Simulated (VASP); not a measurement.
Tl3Zn, 4 atoms in the cell. The structure is cubic, space group Fm-3m (No. 225). Conventional cell: a = 7.662 Å, b = 7.662 Å, c = 7.662 Å, α = 90.00°, β = 90.00°, γ = 90.00°. Zn (site symmetry m-3m) has 14 Tl at 3.32 to 3.83 Å within 4.4 Å. Tl (site symmetry m-3m) has 8 Tl at 3.32 Å and 6 Zn at 3.83 Å within 4.4 Å. Tl (site symmetry -43m) has 4 Zn at 3.32 Å and 10 Tl at 3.32 to 3.83 Å within 4.4 Å. 

```yaml
Program: VASP 6.6.1
Task: relaxation of cell and atoms
Functional: LDA
Potentials_or_basis: VASP PAW LDA potentials, release 64 (Zn, Tl_d)
Cutoff: 600 eV
k_mesh: 4 × 4 × 4
Occupations: methfessel-paxton, width 0.3 eV
Spin: no spin polarisation
Target_pressure: 10 GPa
Dipole_correction: no
Further_INCAR_settings: ALGO = Normal; EDIFF = 1e-07; IBRION = 2; EDIFFG = -0.01; NSW = 80; ISIF = 3
```

Potentials or basis: VASP PAW LDA potentials, release 64 (Zn, Tl_d).

Run with:

```sh
$ cat potpaw_LDA.64/Zn/POTCAR potpaw_LDA.64/Tl_d/POTCAR > POTCAR
$ mpirun -np 1 vasp_std > vasp.out
```

Hardware: 1 thread of Intel Xeon 8481C (shared host).

Task: Estimate the wall time of this run.

Result: Wall time 2 min on 1 thread of Intel Xeon 8481C (shared host), peak memory 0.27 GiB. Counts: scf iterations 60, k points 8, ion steps 6.
